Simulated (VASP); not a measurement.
# CeO2 (qha) (Fm-3m) in VASP: vibrations by perturbation theory with PBEsol

Aim: the vibrations by perturbation theory of CeO2 (qha) with PBEsol.

Everything below comes from runs of VASP 6.6.1. Logs are shortened: lines on timing, memory, paths and dates and some standing lists are left out, and cuts for length are marked.

## Step 1: The cell of the first run

It takes space group Fm-3m (No. 225, cubic). Conventional cell: a = 5.398 Å, b = 5.398 Å, c = 5.398 Å, α = 90.00°, β = 90.00°, γ = 90.00°. Within 3.1 Å of Ce (site symmetry m-3m) lie 8 O at 2.34 Å. O (site symmetry -43m) has 4 Ce at 2.34 Å and 6 O at 2.70 Å within 3.1 Å.

## Step 2: Vibrations by perturbation theory, PBEsol

Input file INCAR:

```
SYSTEM = CeO2
ALGO = Normal
EDIFF = 1E-8
ENCUT = 520
GGA = PS
IBRION = 8
ISIF = 2
ISMEAR = 0
LASPH = .TRUE.
LCHARG = .FALSE.
LREAL = .FALSE.
LWAVE = .FALSE.
NBANDS = 19
NELM = 100
NSW = 1
PREC = Accurate
SIGMA = 0.01
```

Input file KPOINTS:

```
k-points
0
G
  12 12 12
  0 0 0
```

Input file POSCAR:

```
CeO2
1.0
    0.0000000000      2.6990184294      2.6990184294
    2.6990184294      0.0000000000      2.6990184294
    2.6990184294      2.6990184294      0.0000000000
Ce O
1 2
Direct
    0.0000000000      0.0000000000      0.0000000000
    0.2500000000      0.2500000000      0.2500000000
    0.7500000000      0.7500000000      0.7500000000
```

Potentials or basis: VASP PAW PBE potentials, release 64 (Ce, O).

Launch:

```sh
cat potpaw_PBE.64/Ce/POTCAR potpaw_PBE.64/O/POTCAR > POTCAR
mpirun -np 1 vasp_std > vasp.out
```

OUTCAR:

```text
SYSTEM = CeO2
   EDIFF = 1E-8
   ENCUT = 520
   GGA = PS
   IBRION = 8
   ISIF = 2
   ISMEAR = 0
   LASPH = .TRUE.
   LREAL = .FALSE.
   NELM = 100
   NSW = 1
   PREC = Accurate

 ion  position               nearest neighbor table
   1  0.000  0.000  0.000-   3 2.34   3 2.34   3 2.34   2 2.34   3 2.34   2 2.34   2 2.34   2 2.34

   2  0.250  0.250  0.250-   1 2.34   1 2.34   1 2.34   1 2.34
   3  0.750  0.750  0.750-   1 2.34   1 2.34   1 2.34   1 2.34

  LATTYP: Found a face centered cubic cell.
 ALAT       =     5.3980368588

  Lattice vectors:

 A1 = (   0.0000000000,   2.6990184294,   2.6990184294)
 A2 = (   2.6990184294,   0.0000000000,   2.6990184294)
 A3 = (   2.6990184294,   2.6990184294,   0.0000000000)

Analysis of symmetry for initial positions (statically):
=====================================================================
 Subroutine PRICEL returns:
 Original cell was already a primitive cell.

 Routine SETGRP: Setting up the symmetry group for a
 face centered cubic supercell.

 Subroutine GETGRP returns: Found 48 space group operations
 (whereof 48 operations were pure point group operations)
 out of a pool of 48 trial point group operations.

The static configuration has the point symmetry O_h .

Analysis of symmetry for dynamics (positions and initial velocities):
=====================================================================
 Subroutine PRICEL returns:
 Original cell was already a primitive cell.

 Routine SETGRP: Setting up the symmetry group for a
 face centered cubic supercell.

 Subroutine GETGRP returns: Found 48 space group operations
 (whereof 48 operations were pure point group operations)
 out of a pool of 48 trial point group operations.

The dynamic configuration has the point symmetry O_h .

 Subroutine INISYM returns: Found 48 space group operations
 (whereof 48 operations are pure point group operations),
 and found     1 'primitive' translations

----------------------------------------------------------------------------------------

                                     Primitive cell

  volume of cell :      39.3231

  direct lattice vectors                    reciprocal lattice vectors
     0.000000000  2.699018429  2.699018429    -0.185252533  0.185252533  0.185252533
     2.699018429  0.000000000  2.699018429     0.185252533 -0.185252533  0.185252533
     2.699018429  2.699018429  0.000000000     0.185252533  0.185252533 -0.185252533

  length of vectors
     3.816988468  3.816988468  3.816988468     0.320866799  0.320866799  0.320866799

  position of ions in fractional coordinates (direct lattice)
     0.000000000  0.000000000  0.000000000
     0.250000000  0.250000000  0.250000000
     0.750000000  0.750000000  0.750000000

  ion indices of the primitive-cell ions
   primitive index   ion index
                 1           1
                 2           2
                 3           3

----------------------------------------------------------------------------------------

 KPOINTS: k-points

Automatic generation of k-mesh.
 Grid dimensions read from file:
 generate k-points for:   12   12   12

 Generating k-lattice:

  Cartesian coordinates                     Fractional coordinates (reciprocal lattice)
[... 91 lines left out ...]
 non-spin polarized calculation
 Gauss-broadening in eV      SIGMA  =   0.01
  energy-cutoff  :      520.00
  volume of cell :       39.32
 maximum number of plane-waves:      1071
   NGX = 15   NGY = 15   NGZ = 15

--------------------------------------- Ionic step        1  -------------------------------------------

 number of electron      23.9999998 magnetization

 Free energy of the ion-electron system (eV)
  ---------------------------------------------------
  ext. energy  EPLUGINS =         0.00000000
  ---------------------------------------------------
  free energy    TOTEN  =       -27.54450187 eV

  energy without entropy =      -27.54450187  energy(sigma->0) =      -27.54450187

 E-fermi :   5.4099     XC(G=0): -11.6343

 val. band max:        5.2885225390   @ k =  -0.2500   0.2500   0.0000
 cond. band min:       7.2601955900   @ k =   0.5000   0.0000   0.0000
 fundamental gap:      1.9716730510
 Fermi energy:         5.4099263987

 k-point     1 :       0.0000    0.0000    0.0000
  band No.  band energies     occupation
      1     -27.1144      2.00000
      2     -10.9907      2.00000
      3     -10.0154      2.00000
      4      -9.2484      2.00000
      5      -9.2484      2.00000
      6      -9.2484      2.00000
[... 505 lines left out ...]
      6      -7.0242      2.00000
[... 11 lines left out ...]
     18       7.9624      0.00000
     19       8.2666      0.00000

 [... further k-points ...]

------------------------ aborting loop because EDIFF is reached ----------------------------------------

  FORCE on cell =-STRESS in cart. coord.  units (eV):
  Direction    XX          YY          ZZ          XY          YZ          ZX
  --------------------------------------------------------------------------------------
  -------------------------------------------------------------------------------------
  Total       -0.0076533     -0.0076533     -0.0076533     -0.0000000     -0.0000000      0.0000000
  in kB       -0.3118252     -0.3118252     -0.3118252     -0.0000000     -0.0000000      0.0000000
  external PRESSURE =      -0.3118252 kB  Pullay stress =       0.0000000 kB

 VOLUME and BASIS-vectors are now :
 -----------------------------------------------------------------------------
  energy-cutoff  :      520.00
  volume of cell :       39.32
      direct lattice vectors                 reciprocal lattice vectors
     0.000000000  2.699018429  2.699018429    -0.185252533  0.185252533  0.185252533
     2.699018429  0.000000000  2.699018429     0.185252533 -0.185252533  0.185252533
     2.699018429  2.699018429  0.000000000     0.185252533  0.185252533 -0.185252533

 POSITION                                       TOTAL-FORCE (eV/Angst)
 -----------------------------------------------------------------------------------
      0.00000      0.00000      0.00000         0.000000     -0.000000     -0.000000
      1.34951      1.34951      1.34951         0.000000     -0.000000     -0.000000
      4.04853      4.04853      4.04853        -0.000000      0.000000      0.000000
 -----------------------------------------------------------------------------------
    total drift:                                0.000000      0.000000      0.000000

  FREE ENERGIE OF THE ION-ELECTRON SYSTEM (eV)
  ---------------------------------------------------
  free  energy   TOTEN  =       -27.5445018722 eV

  energy  without entropy=      -27.5445018722  energy(sigma->0) =      -27.54450187

[... ionic steps 2 to 3 ...]

--------------------------------------- Ionic step        4  -------------------------------------------

------------------------ aborting loop because EDIFF is reached ----------------------------------------

[... ionic steps 5 to 6 ...]

--------------------------------------- Ionic step        7  -------------------------------------------

 Free energy of the ion-electron system (eV)
  ---------------------------------------------------
  ---------------------------------------------------
  free energy    TOTEN  =        -0.36669670 eV

  energy without entropy =       -0.36669670

------------------------ aborting loop because EDIFF is reached ----------------------------------------

 INTERNAL STRAIN TENSOR  FOR ION    2  DIRECTION 1   (eV/Angst):
 -----------------------------------------------------------------------------
    -0.01732  0.00000  0.00000
     0.00000 -0.01866 -1.78679
     0.00000 -1.78679 -0.01866

 INTERNAL STRAIN TENSOR FOR ION    3 for displacements in x,y,z  (eV/Angst):
          X           Y           Z          XY          YZ          ZX
  --------------------------------------------------------------------------------
  x     0.00000     0.00000     0.00000     0.00000     1.78679     0.00000
  y     0.00000     0.00000     0.00000     0.00000     0.00000     1.78679
  z     0.00000     0.00000     0.00000     1.78679     0.00000     0.00000

 SECOND DERIVATIVES (NOT SYMMETRIZED)
 ------------------------------------
               1X          1Y          1Z          2X          2Y          2Z          3X          3Y          3Z
  1X    -8.330294    0.000000    0.000000    4.165147    0.000000    0.000000    4.165147    0.000000    0.000000
  1Y     0.000000   -8.330294    0.000000    0.000000    4.165147    0.000000    0.000000    4.165147    0.000000
  1Z     0.000000    0.000000   -8.330294    0.000000    0.000000    4.165147    0.000000    0.000000    4.165147
  2X     3.789832    0.000000    0.000000   -7.441128    0.000000    0.000000    3.651297    0.000000    0.000000
  2Y     0.000000    3.789832    0.000000    0.000000   -7.441128    0.000000    0.000000    3.651297    0.000000
  2Z     0.000000    0.000000    3.789832    0.000000    0.000000   -7.441128    0.000000    0.000000    3.651297
  3X     3.789832    0.000000    0.000000    3.651297    0.000000    0.000000   -7.441128    0.000000    0.000000
  3Y     0.000000    3.789832    0.000000    0.000000    3.651297    0.000000    0.000000   -7.441128    0.000000
  3Z     0.000000    0.000000    3.789832    0.000000    0.000000    3.651297    0.000000    0.000000   -7.441128

 Eigenvectors and eigenvalues of the dynamical matrix
 ----------------------------------------------------

   1 f  =   13.016793 THz    81.786920 2PiTHz  434.193462 cm-1    53.833104 meV
             X         Y         Z           dx          dy          dz
      0.000000  0.000000  0.000000     0.000000    0.000000   -0.000000
      1.349509  1.349509  1.349509     0.000000    0.000000   -0.707107
      4.048528  4.048528  4.048528    -0.000000   -0.000000    0.707107
[... 43 lines left out ...]
   9 f/i=    0.160943 THz     1.011238 2PiTHz    5.368497 cm-1     0.665609 meV
             X         Y         Z           dx          dy          dz
      0.000000  0.000000  0.000000    -0.145233    0.875282   -0.109244
      1.349509  1.349509  1.349509    -0.051485    0.310285   -0.038727
      4.048528  4.048528  4.048528    -0.051485    0.310285   -0.038727

--------------------------------------------------------------------------------------------------------

 ELASTIC MODULI CONTR FROM IONIC RELAXATION (kBar)
 Direction    XX          YY          ZZ          XY          YZ          ZX
 --------------------------------------------------------------------------------
 XX          -0.0000     -0.0000     -0.0000     -0.0000     -0.0000     -0.0000
 YY          -0.0000     -0.0000     -0.0000     -0.0000     -0.0000     -0.0000
 ZZ          -0.0000     -0.0000     -0.0000     -0.0000     -0.0000     -0.0000
 XY          -0.0000     -0.0000     -0.0000    -23.4538      0.0000     -0.0000
 YZ          -0.0000     -0.0000     -0.0000      0.0000    -23.4538      0.0000
 ZX          -0.0000     -0.0000     -0.0000     -0.0000      0.0000    -23.4538
 --------------------------------------------------------------------------------
```

Wall time 20 min (1 thread of Oxide Virtual Turin-like, shared host); peak memory 0.52 GiB.

Results:

```yaml
Highest_phonon_frequency_at_Γ_LO-TO_splitting_left_out: 434 cm⁻¹
```

Phonon frequencies in cm⁻¹ (negative: imaginary):
```
              q point                       frequencies
(0.000, 0.000, 0.000)  -5 -5 -5 284 284 284 434 434 434
```

Caveat: the PAW data sets were made with another functional, which shifts forces and pressure a little; spin-orbit coupling is left out, which moves the levels of the heavy elements; the run has no spin polarisation; without U or exact exchange the f levels are misplaced, which can close gaps and shift moments and volumes. Spin polarisation is off, so any magnetic state and its effect on volume and gap are missing.
